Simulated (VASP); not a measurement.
Ni:

```
Ni
1.0
     2.27759    0.00000    0.00000
     0.00000    2.27759    0.00000
     0.00000    0.00000    2.27759
Ni
1
Direct
  0.00000 0.00000 0.00000
```

* Program: VASP 6.6.1
* Task: relaxation of cell and atoms
* Functional: BLYP
* Potentials or basis: VASP PAW PBE potentials, release 64 (Ni)
* Cutoff: 600 eV
* k mesh: 14 × 14 × 14
* Occupations: fermi-dirac, width 0.1 eV
* Spin: no spin polarisation

At the start: pressure 18.7 GPa; volume 11.81 Å³/atom.

Where does the relaxation end?

Over 3 steps the energy falls by 75.3 meV/atom and the volume is 13.27 Å³/atom (+12.3 %); space group Pm-3m (No. 221, to 0.05 Å).

The path:
```tsv
step	energy change (eV)	largest force (eV/Å)	pressure (GPa)	volume (Å³)
1	0.0000	0.0000	18.67	11.81
2	-0.0477	0.0000	-7.72	14.33
3	-0.0753	0.0000	-0.04	13.27
```

Final structure:
```cif
data_structure
_symmetry_space_group_name_H-M 'P 1'
_symmetry_Int_Tables_number 1
_cell_length_a 2.3674
_cell_length_b 2.3674
_cell_length_c 2.3674
_cell_angle_alpha 90.000
_cell_angle_beta 90.000
_cell_angle_gamma 90.000
_cell_volume 13.27
loop_
_atom_site_label
_atom_site_type_symbol
_atom_site_fract_x
_atom_site_fract_y
_atom_site_fract_z
_atom_site_occupancy
Ni1 Ni 0.00000 0.00000 0.00000 1
```

Caveat: the PAW data sets were made with another functional, which shifts forces and pressure a little; the run has no spin polarisation.

Run time: the BLYP cell relaxation behind this took 34 s (wall time) on one MPI rank of Intel Xeon 6975P-C. The command was `mpirun -np 1 vasp_std > vasp.out`. The host was shared with other jobs, which can slow a run.
